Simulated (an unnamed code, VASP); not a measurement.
**Ti4Al in VASP and in the unnamed code**

```
Ti Al
1.0
     7.02845   -0.15578   -0.03157
    -0.14797    6.91886    0.05102
    -0.02929    0.05371    7.01156
Ti Al
16 4
Direct
  0.82141 0.99125 0.34582
  0.49496 0.88219 0.57008
  0.39883 0.18922 0.84534
  0.99400 0.36809 0.36921
  0.69773 0.26072 0.10075
  0.26581 0.47856 0.10864
  0.32808 0.48360 0.57842
  0.91850 0.68741 0.07368
  0.67896 0.27655 0.58813
  0.73918 0.96607 0.85513
  0.86288 0.68757 0.60687
  0.33979 0.17749 0.36196
  0.46613 0.89086 0.12663
  0.07022 0.05713 0.63663
  0.58326 0.58210 0.87939
  0.22741 0.75617 0.83161
  0.99249 0.38865 0.82608
  0.16311 0.78332 0.36756
  0.61738 0.57479 0.31353
  0.08454 0.08083 0.06624
```

Alike in both runs: functional PBE; k mesh 3 × 3 × 3; occupations gaussian, width 0.1 eV; no spin polarisation.

The unnamed code relaxed the structure, and its values are those at the end. VASP's run is a single point on that final structure, the one shown.

|  | VASP | unnamed code |
| --- | --- | --- |
| version | VASP 6.6.1 | unnamed code |
| potentials or method | VASP PAW PBE potentials, release 64 (Ti_sv, Al) | scalar-relativistic, plane waves, PAW |
| plane-wave cutoff (eV) | 520 | 420 |
| valence electrons in the cell | 204 | 204 |

|  | VASP | unnamed code | unnamed code less VASP |
| --- | --- | --- | --- |
| gap on the k mesh at the Fermi level (eV) | none | none | - |
| rms of the force components (eV/Å) | 0.011 | 0.009 | -0.0014 |

A gap of «none» marks a metal or a gap that the smearing closes.

Time and hardware:

|  | VASP | unnamed code |
| --- | --- | --- |
| wall time | not given | 182 s |
| run on | 1 core | 2 threads |
| processor | Intel Xeon Platinum 8559C (Emerald Rapids) | Intel Xeon at 2.7 GHz |
| launch command | `mpirun -np 1 vasp_std > vasp.out` | `dft run input.yaml --threads 2 --pin off --max-ram 5120MiB --backend cpu --events-out ev --progress --plain --runs-dir out` |

Each run was timed once on a shared host, so it is rough. The unnamed code's time covers its whole relaxation, of 4 steps. The unnamed code was a development build. These times show the scale of the cost.
